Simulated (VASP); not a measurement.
# LiRu12 (a cell with a defect) in VASP: notebook

Runs on LiRu12 (a cell with a defect). Level: PBE. Tasks: single point.

Program: VASP 6.6.1. These are calculated values, not measurements. Logs are shortened: lines on timing, memory, paths and dates and some standing lists are left out, and cuts for length are marked.

## (1) The cell of the first run

The cell holds a defect, 13 atoms: a = 5.400 Å, b = 8.100 Å, c = 4.277 Å, α = 90.00°, β = 90.00°, γ = 120.00°.

## (2) Single point, PBE

Input file INCAR:

```
SYSTEM = LiRu12
PREC     = Accurate       ! precision mode
ENCUT    = 650            ! plane-wave cutoff, eV
EDIFF    = 1E-6           ! SCF threshold, eV
ISMEAR   = 0              ! smearing method
SIGMA    = 0.15           ! smearing width, eV
LREAL    = .FALSE.        ! projectors in reciprocal space
LASPH    = .TRUE.         ! aspherical terms in the spheres
NELM     = 120            ! most SCF steps
ALGO     = Normal         ! electronic algorithm
ISIF     = 2              ! what is computed and relaxed
LWAVE    = .FALSE.        ! write WAVECAR
LCHARG   = .FALSE.        ! write CHGCAR
GGA      = PE             ! functional
NBANDS   = 98             ! bands
GGA_COMPAT= .FALSE.
```

Input file KPOINTS:

```
Automatic mesh
0
G
  4 3 4
  0 0 0
```

Input file POSCAR:

```
LiRu12
1.0
    5.4000000000      0.0000000000      0.0000000000
   -4.0500000000      7.0148060000      0.0000000000
    0.0000000000      0.0000000000      4.2768000000
Ru Li
12 1
Direct
   -0.0268584554      0.0035023064      0.0034193790
    0.1450027207      0.2252725164      0.5215032267
   -0.0014878048      0.3334387295      0.0228186962
    0.1708646759      0.5684057407      0.4972381220
    0.0354978164      0.7110437552      0.0371160681
    0.1618040013      0.9026028660      0.5209511785
    0.4994941043      0.0131721390      0.0034827441
    0.6522031190      0.2232436649      0.5007652918
    0.4382182138      0.3093084827      0.0368441358
    0.6490656825      0.5698090582      0.4652815189
    0.4935889026      0.6691044628     -0.0128820614
    0.6486962301      0.8922692944      0.5079487000
    0.8009764324      0.4709678357      0.8178219697
```

Potentials or basis: VASP PAW PBE potentials, release 64 (Ru_pv, Li_sv).

Started as:

```sh
$ cat potpaw_PBE.64/Ru_pv/POTCAR potpaw_PBE.64/Li_sv/POTCAR > POTCAR
$ mpirun -np 1 vasp_std > vasp.out
```

OUTCAR:

```text
SYSTEM = LiRu12
   PREC = Accurate
   ENCUT = 650
   EDIFF = 1E-6
   ISMEAR = 0
   LREAL = .FALSE.
   LASPH = .TRUE.
   NELM = 120
   ISIF = 2
   GGA = PE

 ion  position               nearest neighbor table
   1  0.973  0.004  0.003-   9 2.50   5 2.56   2 2.58   7 2.60  12 2.61   6 2.61   3 2.61  12 2.64
                            11 2.65   2 2.71   6 2.73   7 2.80
   2  0.145  0.225  0.522-   9 2.49   3 2.58   1 2.58   3 2.59   9 2.60   8 2.65   6 2.66  12 2.69
                             1 2.71   4 2.71   8 2.75  10 2.77
   3  0.999  0.333  0.023-  13 2.08   9 2.48   2 2.58   2 2.59   1 2.61   8 2.61   4 2.61   7 2.65
                            11 2.70   8 2.76   4 2.79   9 2.93   5 2.96
   4  0.171  0.568  0.497-  13 2.22   5 2.57  10 2.58  11 2.58  12 2.60   3 2.61  11 2.65   2 2.71
                             6 2.73   3 2.79   8 2.80  10 2.83   5 2.84
   5  0.035  0.711  0.037-  13 1.95   6 2.47   7 2.48   1 2.56   4 2.57  10 2.57   6 2.59  11 2.67
                            11 2.78   4 2.84   3 2.96  10 3.04   9 3.24
   6  0.162  0.903  0.521-   5 2.47   5 2.59   7 2.60   1 2.61   8 2.62   2 2.66  12 2.67   7 2.72
                             1 2.73  12 2.73   4 2.73  10 2.74
   7  0.499  0.013  0.003-   5 2.48   9 2.58   8 2.59   1 2.60   6 2.60   8 2.61  12 2.62   3 2.65
                            12 2.66   6 2.72  11 2.77   1 2.80
   8  0.652  0.223  0.501-  13 2.21   9 2.56   7 2.59   7 2.61   3 2.61   6 2.62   2 2.65  12 2.67
                             2 2.75   3 2.76   4 2.80   9 2.81  10 2.82
   9  0.438  0.309  0.037-  13 1.97   3 2.48   2 2.49   1 2.50   8 2.56   7 2.58  10 2.59   2 2.60
                            11 2.79   8 2.81   3 2.93  10 3.05   5 3.24
  10  0.649  0.570  0.465-  13 2.06  11 2.49   5 2.57   4 2.58   9 2.59  12 2.62  11 2.65   6 2.74
                             2 2.77   8 2.82   4 2.83   5 3.04   9 3.05
  11  0.494  0.669  0.987-  10 2.49  12 2.58   4 2.58  10 2.65   1 2.65   4 2.65   5 2.67   3 2.70
                            12 2.72   7 2.77   5 2.78   9 2.79  13 2.92
  12  0.649  0.892  0.508-  11 2.58   4 2.60   1 2.61  10 2.62   7 2.62   1 2.64   7 2.66   8 2.67
                             6 2.67   2 2.69  11 2.72   6 2.73
  13  0.801  0.471  0.818-   5 1.95   9 1.97  10 2.06   3 2.08   8 2.21   4 2.22  11 2.92

  LATTYP: Found a simple monoclinic cell.
 ALAT       =     5.4000000000
 B/A-ratio  =     0.7920000000
 C/A-ratio  =     1.3228756972
 COS(beta)  =    -0.1889822305

  Lattice vectors:

 A1 = (   5.4000000000,   0.0000000000,   0.0000000000)
 A2 = (   0.0000000000,   0.0000000000,   4.2768000000)
 A3 = (  -1.3500000000,  -7.0148060000,   0.0000000000)

Analysis of symmetry for initial positions (statically):
=====================================================================
 Subroutine PRICEL returns:
 Original cell was already a primitive cell.

 Routine SETGRP: Setting up the symmetry group for a
 simple monoclinic supercell.

 Subroutine GETGRP returns: Found  1 space group operations
 (whereof  1 operations were pure point group operations)
 out of a pool of  4 trial point group operations.

The static configuration has the point symmetry C_1 .

Analysis of symmetry for dynamics (positions and initial velocities):
=====================================================================
 Subroutine PRICEL returns:
 Original cell was already a primitive cell.

 Routine SETGRP: Setting up the symmetry group for a
 simple monoclinic supercell.

 Subroutine GETGRP returns: Found  1 space group operations
 (whereof  1 operations were pure point group operations)
 out of a pool of  4 trial point group operations.

The dynamic configuration has the point symmetry C_1 .

 Subroutine INISYM returns: Found  1 space group operations
 (whereof  1 operations are pure point group operations),
 and found     1 'primitive' translations

----------------------------------------------------------------------------------------

                                     Primitive cell

  volume of cell :     162.0050

  direct lattice vectors                    reciprocal lattice vectors
     5.400000000  0.000000000  0.000000000     0.185185185  0.106916713  0.000000000
    -4.050000000  7.014806000  0.000000000     0.000000000  0.142555617  0.000000000
     0.000000000  0.000000000  4.276800000     0.000000000  0.000000000  0.233819678

  length of vectors
     5.400000000  8.100000199  4.276800000     0.213833431  0.142555617  0.233819678

  position of ions in fractional coordinates (direct lattice)
     0.973141545  0.003502306  0.003419379
[... 48 lines left out ...]
     0.000000000  0.000000000  0.000000000

 Subroutine IBZKPT returns following result:
 ===========================================

 Found     26 irreducible k-points:

 Following reciprocal coordinates:
            Coordinates               Weight
  0.000000  0.000000  0.000000      1.000000
  0.250000  0.000000  0.000000      2.000000
  0.500000  0.000000  0.000000      1.000000
  0.000000  0.333333  0.000000      2.000000
  0.250000  0.333333  0.000000      2.000000
  0.500000  0.333333  0.000000      2.000000
[... 16 lines left out ...]
  0.000000  0.333333  0.500000      2.000000
  0.250000  0.333333  0.500000      2.000000
 [... further k-points ...]
   k-points           NKPTS =     26   k-points in BZ     NKDIM =     26   number of bands    NBANDS=     98
   number of dos      NEDOS =    301   number of ions     NIONS =     13
   total plane-waves  NPLWV = 120960
   dimension x,y,z NGX =    48 NGY =   70 NGZ =   36
   dimension x,y,z NGXF=    96 NGYF=  140 NGZF=   72
   ions per type =              12   1
   NGX,Y,Z   is equivalent  to a cutoff of  14.78, 14.37, 13.99 a.u.
   NGXF,Y,Z  is equivalent  to a cutoff of  29.55, 28.73, 27.99 a.u.
 SYSTEM =  LiRu12
   PREC   = accura    normal or accurate (medium, high low for compatibility)
   ISTART =      0    job   : 0-new  1-cont  2-samecut
   ICHARG =      2    charge: 1-file 2-atom 10-const
   ISPIN  =      1    spin polarized calculation?
   LNONCOLLINEAR =      F non collinear calculations
   LSORBIT =      F    spin-orbit coupling
   LASPH  =      T    aspherical Exc in radial PAW
   ENCUT  =  650.0 eV  47.77 Ry    6.91 a.u.  11.23 16.84  8.89*2*pi/ulx,y,z
   NELM   =    120;   NELMIN=  2; NELMDL= -5     # of ELM steps
   EDIFF  = 0.1E-05   stopping-criterion for ELM
   LREAL  =      F    real-space projection
   EDIFFG = 0.1E-04   stopping-criterion for IOM
   NSW    =      0    number of steps for IOM
   IBRION =     -1    ionic relax: 0-MD 1-quasi-New 2-CG
   NFREE  =      0    steps in history (QN), initial steepest desc. (CG)
   ISIF   =      2    stress and relaxation
   ISYM   =      2    0-nonsym 1-usesym 2-fastsym
   POTIM  = 0.5000    time-step for ionic-motion
   TEBEG  =    0.0;   TEEND  =   0.0 temperature during run
   PSTRESS=    0.0 pullay stress
   NELECT =     171.0000    total number of electrons
   NUPDOWN=      -1.0000    fix difference up-down
   EMIN   =  10.00;   EMAX   =-10.00  energy-range for DOS
   EFERMI =   0.00;   METHOD = LEGACY
   ISMEAR =     0;   SIGMA  =   0.15  broadening in eV -4-tet -1-fermi 0-gaus
   EFERMI_NEDOS =   21; number of points for ismear=-14 and -15
   IALGO  =     38    algorithm
   IMIX   =      4    mixing-type and parameters
     AMIX     =   0.40;   BMIX     =  1.00
     AMIX_MAG =   1.60;   BMIX_MAG =  1.00
  volume/ion in A,a.u.               =      12.46        84.10
  Fermi-wavevector in a.u.,A,eV,Ry     =   1.666853  3.149896 37.802432  2.778400
  Thomas-Fermi vector in A             =   2.752977
   LORBIT       =      0    0 simple, 1 ext, 2 COOP (PROOUT), +10 PAW based schemes
   GGA     = PE    functional components
   LHFCALC =     F    Hartree Fock is set to
   AEXX    =    0.0000 exact exchange contribution
   IVDW    =     0    specifies the selected vdW correction
   LEPSILON=     F    determine dielectric tensor
   LRPA    =     F    only Hartree local field effects (RPA)
 non-spin polarized calculation
 Gauss-broadening in eV      SIGMA  =   0.15
  energy-cutoff  :      650.00
  volume of cell :      162.00
 maximum number of plane-waves:      6124
 NGX is ok and might be reduce to    48

 number of electron     171.0000005 magnetization

 Free energy of the ion-electron system (eV)
  ---------------------------------------------------
  ext. energy  EPLUGINS =         0.00000000
  ---------------------------------------------------
  free energy    TOTEN  =      -107.37977703 eV

  energy without entropy =     -107.27562555  energy(sigma->0) =     -107.32770129

 E-fermi :  13.4468     XC(G=0): -14.2416

 val. band max:       13.4328871392   @ k =   0.5000   0.0000   0.2500
 cond. band min:      13.4488715793   @ k =  -0.2500  -0.0000   0.2500
 fundamental gap:      0.0159844401
 Fermi energy:        13.4467750009

 k-point     1 :       0.0000    0.0000    0.0000
  band No.  band energies     occupation
      1     -32.4815      2.00000
      2     -30.4406      2.00000
      3     -30.2767      2.00000
      4     -30.2176      2.00000
      5     -30.1942      2.00000
      6     -30.1691      2.00000
[... 2389 lines left out ...]
     96      14.7601      0.00000
     97      14.8272      0.00000

 [... further k-points ...]

 [bands above 97 left out]

------------------------ aborting loop because EDIFF is reached ----------------------------------------

  FORCE on cell =-STRESS in cart. coord.  units (eV):
  Direction    XX          YY          ZZ          XY          YZ          ZX
  --------------------------------------------------------------------------------------
  -------------------------------------------------------------------------------------
  Total       26.5645506     30.1166829     27.3900418      3.8179536     -0.7488441      1.6439733
  in kB      262.7148913    297.8443403    270.8787345     37.7583369     -7.4058277     16.2583687
  external PRESSURE =     277.1459887 kB  Pullay stress =       0.0000000 kB

 VOLUME and BASIS-vectors are now :
 -----------------------------------------------------------------------------
  energy-cutoff  :      650.00
  volume of cell :      162.00
      direct lattice vectors                 reciprocal lattice vectors
     5.400000000  0.000000000  0.000000000     0.185185185  0.106916713  0.000000000
    -4.050000000  7.014806000  0.000000000     0.000000000  0.142555617  0.000000000
     0.000000000  0.000000000  4.276800000     0.000000000  0.000000000  0.233819678

 POSITION                                       TOTAL-FORCE (eV/Angst)
 -----------------------------------------------------------------------------------
      5.24078      0.02457      0.01462         0.140886      0.042839      0.096056
     -0.12934      1.58024      2.23036         0.031876      0.042357      0.144395
      4.04154      2.33901      0.09759        -0.047376      0.051516      0.150779
     -1.37937      3.98726      2.12659         0.064177      0.062848     -0.011610
     -2.68804      4.98783      0.15874        -0.134501     -0.238002      0.205004
     -2.78180      6.33158      2.22800        -0.013878     -0.050026      0.120013
      2.64392      0.09240      0.01489        -0.062086     -0.061963      0.061300
      2.61776      1.56601      2.14167        -0.001260     -0.151009      0.010912
      1.11368      2.16974      0.15757         0.080671      0.232028      0.220482
      1.19723      3.99710      1.98992        -0.181928      0.117721     -0.096195
     -0.04449      4.69364      4.22171        -0.061463      0.031834     -0.018452
     -0.11073      6.25910      2.17240         0.010921      0.056940      0.087052
      2.41785      3.30375      3.49766         0.173962     -0.137084     -0.969736
 -----------------------------------------------------------------------------------
    total drift:                               -0.000283      0.000336      0.000166

  FREE ENERGIE OF THE ION-ELECTRON SYSTEM (eV)
  ---------------------------------------------------
  free  energy   TOTEN  =      -107.3797770298 eV

  energy  without entropy=     -107.2756255490  energy(sigma->0) =     -107.32770129
```

Run time: 22 min. Hardware: 1 thread of Intel Xeon Platinum 8488C (Sapphire Rapids), shared host; peak memory 0.57 GiB.

What came out:

```yaml
Free_energy: -107.3798 eV
Pressure: 27.7 GPa
Largest_force: 0.995 eV/Å
Band_gap_on_the_k_mesh: zero (an odd number of electrons rules out a gap without spin polarisation)
```

Forces in eV/Å, atoms in the order of the input:
```
Ru   0.141  0.043  0.096
Ru   0.032  0.042  0.144
Ru  -0.047  0.052  0.151
Ru   0.064  0.063 -0.012
Ru  -0.135 -0.238  0.205
Ru  -0.014 -0.050  0.120
Ru  -0.062 -0.062  0.061
Ru  -0.001 -0.151  0.011
Ru   0.081  0.232  0.220
Ru  -0.182  0.118 -0.096
Ru  -0.061  0.032 -0.018
Ru   0.011  0.057  0.087
Li   0.174 -0.137 -0.970
```

Caveat: the k points lie up to 0.37 Å⁻¹ apart, too coarse for converged energies and pressures of a metal.

## (3) Single point, PBE

Input file INCAR:

```
ALGO = Normal
EDIFF = 1E-6
ENCUT = 650
GGA = PE
GGA_COMPAT = False
ISIF = 2
ISMEAR = 0
LASPH = True
LCHARG = False
LREAL = False
LWAVE = False
NBANDS = 98
NELM = 120
PREC = Accurate
SIGMA = 0.15
```

Input file KPOINTS:

```
k-points
0
Gamma
  4 3 4
```

Input file POSCAR:

```
LiRu12
1.0
    5.4000000000      0.0000000000      0.0000000000
   -4.0500000000      7.0148060000      0.0000000000
    0.0000000000      0.0000000000      4.2768000000
Ru Li
12 1
Direct
   -0.0262381740      0.0033291013     -0.0034820426
    0.1454747634      0.2251288204      0.4784315376
   -0.0009970300      0.3335256884     -0.0226833146
    0.1715309492      0.5682617595      0.5026318743
    0.0363638274      0.7107349797     -0.0371067153
    0.1623482980      0.9024392121      0.4790207632
    0.5000607465      0.0130382793     -0.0035084643
    0.6526862604      0.2230261250      0.4992269921
    0.4387281970      0.3091240157     -0.0370354003
    0.6496465107      0.5697997920      0.5353801908
    0.4943344014      0.6689251278      0.0131846240
    0.6493380018      0.8921763481      0.4920938552
    0.8007756070      0.4709052538      1.1830094931
```

Potentials or basis: VASP PAW PBE potentials, release 64 (Ru_pv, Li_sv).

Started as:

```sh
$ cat potpaw_PBE.64/Ru_pv/POTCAR potpaw_PBE.64/Li_sv/POTCAR > POTCAR
$ mpirun -np 1 vasp_std > vasp.out
```

It took 10 min on 1 thread of Intel Xeon Platinum 8488C (Sapphire Rapids), shared host; peak memory 0.58 GiB.

The run converged. Its results:

```yaml
Free_energy: -107.3831 eV
Pressure: 27.7 GPa
Largest_force: 0.979 eV/Å
Band_gap_on_the_k_mesh: zero (an odd number of electrons rules out a gap without spin polarisation)
```

Forces in eV/Å, atoms in the order of the input:
```
Ru   0.141  0.045 -0.094
Ru   0.033  0.044 -0.142
Ru  -0.047  0.047 -0.145
Ru   0.057  0.061  0.012
Ru  -0.142 -0.235 -0.199
Ru  -0.012 -0.049 -0.115
Ru  -0.062 -0.061 -0.059
Ru   0.002 -0.148 -0.010
Ru   0.076  0.226 -0.220
Ru  -0.179  0.116  0.089
Ru  -0.064  0.032  0.019
Ru   0.009  0.057 -0.087
Li   0.188 -0.134  0.951
```

Stress tensor (GPa, compression positive):
```
26.22  3.82 -1.66
 3.82 29.74  0.77
-1.66  0.77 27.18
```

Levels at points of the mesh, in eV from the Fermi level:
| k point | band 82 | band 83 | band 84 | band 85 | band 86 | band 87 | band 88 | band 89 |
| --- | --- | --- | --- | --- | --- | --- | --- | --- |
| (0.00, 0.00, 0.00) | -0.59 | -0.02 | 0.08 | 0.22 | 0.28 | 0.35 | 0.54 | 0.67 |
| (0.50, 0.00, 0.00) | -1.01 | -0.86 | -0.79 | -0.69 | -0.39 | -0.31 | -0.14 | -0.06 |
| (0.00, 0.00, 0.50) | -0.81 | -0.73 | -0.07 | 0.12 | 0.24 | 0.35 | 0.46 | 0.54 |
| (0.50, 0.00, 0.50) | -1.25 | -1.09 | -0.94 | -0.84 | 0.02 | 0.25 | 0.28 | 0.55 |

Caveat: the k points lie up to 0.37 Å⁻¹ apart, too coarse for converged energies and pressures of a metal.

## (4) Single point, PBE

Input file INCAR:

```
SYSTEM = LiRu12
PREC = Accurate
ENCUT = 650
EDIFF = 1E-6
ISMEAR = 0
SIGMA = 0.15
LREAL = .False.
LASPH = .True.
NELM = 120
ALGO = Normal
ISIF = 2
LWAVE = .False.
LCHARG = .False.
GGA = PE
NBANDS = 98
GGA_COMPAT = .False.
```

Input file KPOINTS:

```
Automatic mesh
0
Gamma
  4 3 4
  0 0 0
```

Input file POSCAR:

```
LiRu12
1.0
    5.4000000000      0.0000000000      0.0000000000
   -4.0500000000      7.0148060000      0.0000000000
    0.0000000000      0.0000000000      4.2768000000
Ru Li
12 1
Direct
   -0.0385576846      0.0005658032      0.0011819585
    0.1414243095      0.2228859929      0.4881046577
    0.0003471713      0.3300584507     -0.0131846240
    0.1640823378      0.5647315122      0.4990181912
    0.0566991962      0.7256981875     -0.0235715956
    0.1651194431      0.9054012328      0.4863566218
    0.5071072063      0.0165673862     -0.0012787598
    0.6587678796      0.2311808766      0.4972222222
    0.4218702702      0.2957507307     -0.0213818743
    0.6566438581      0.5637873663      0.5244542649
    0.4968918050      0.6673908017      0.0079054433
    0.6462691124      0.8892874586      0.4971801347
    0.7954601400      0.4775851249      1.0938867845
```

Started as:

```sh
$ cat potpaw_PBE.64/Ru_pv/POTCAR potpaw_PBE.64/Li_sv/POTCAR > POTCAR
$ mpirun -np 1 vasp_std > vasp.out
```

Run time: 8.4 min. Hardware: 1 thread of Intel Xeon 6975P-C (Granite Rapids), shared host; peak memory 0.57 GiB.

The run converged. Its results:

| Property | Result |
| --- | --- |
| Free energy | -106.6951 eV |
| Pressure | 29.3 GPa |
| Largest force | 1.375 eV/Å |
| Band gap on the k mesh | zero (an odd number of electrons rules out a gap without spin polarisation) |

Forces on the atoms (eV/Å):
```
Ru   0.060  0.003 -0.033
Ru   0.009  0.017 -0.212
Ru  -0.044  0.057 -0.235
Ru   0.020  0.011 -0.052
Ru   0.003 -0.056 -0.413
Ru  -0.006 -0.018 -0.242
Ru  -0.015 -0.012 -0.058
Ru  -0.010 -0.041 -0.081
Ru  -0.014  0.038 -0.376
Ru  -0.069  0.058  0.332
Ru   0.001 -0.018  0.074
Ru   0.005  0.011 -0.076
Li   0.060 -0.050  1.373
```

Stress tensor (GPa, compression positive):
```
30.76  6.82 -1.49
 6.82 36.75  0.48
-1.49  0.48 20.27
```

Levels at points of the mesh, in eV from the Fermi level:
```tsv
k point	band 83	band 84	band 85	band 86	band 87	band 88
(0.00, 0.00, 0.00)	-0.06	0.12	0.26	0.37	0.46	0.55
(0.50, 0.00, 0.00)	-0.87	-0.71	-0.66	-0.41	-0.30	-0.05
(0.00, 0.00, 0.50)	-0.62	-0.18	0.01	0.21	0.35	0.45
(0.50, 0.00, 0.50)	-0.99	-0.87	-0.68	-0.07	0.26	0.32
```

Caveat: the k points lie up to 0.37 Å⁻¹ apart, too coarse for converged energies and pressures of a metal; atoms lie so close that the PAW spheres overlap strongly, which falsifies energies and pressures.

## (5) Summary

```csv
cell,gap on the mesh (eV),pressure (GPa),largest force (eV/Å)
"as given, atomic positions A",none,27.7,0.99
"as given, atomic positions B",none,27.7,0.98
"as given, atomic positions C",none,29.3,1.38
```

Alike in all rows: task single point; level PBE; potentials or basis VASP PAW PBE potentials, release 64 (Ru_pv, Li_sv); no spin polarisation; k mesh 4 × 3 × 4; cutoff (eV) 650; smearing gaussian 0.15 eV.

Caveats: all runs use coarse meshes; atoms lie so close that the PAW spheres overlap strongly, which falsifies energies and pressures (at least some runs).

Total energies depend on the potentials used, so only differences within one code and one set of settings carry meaning.
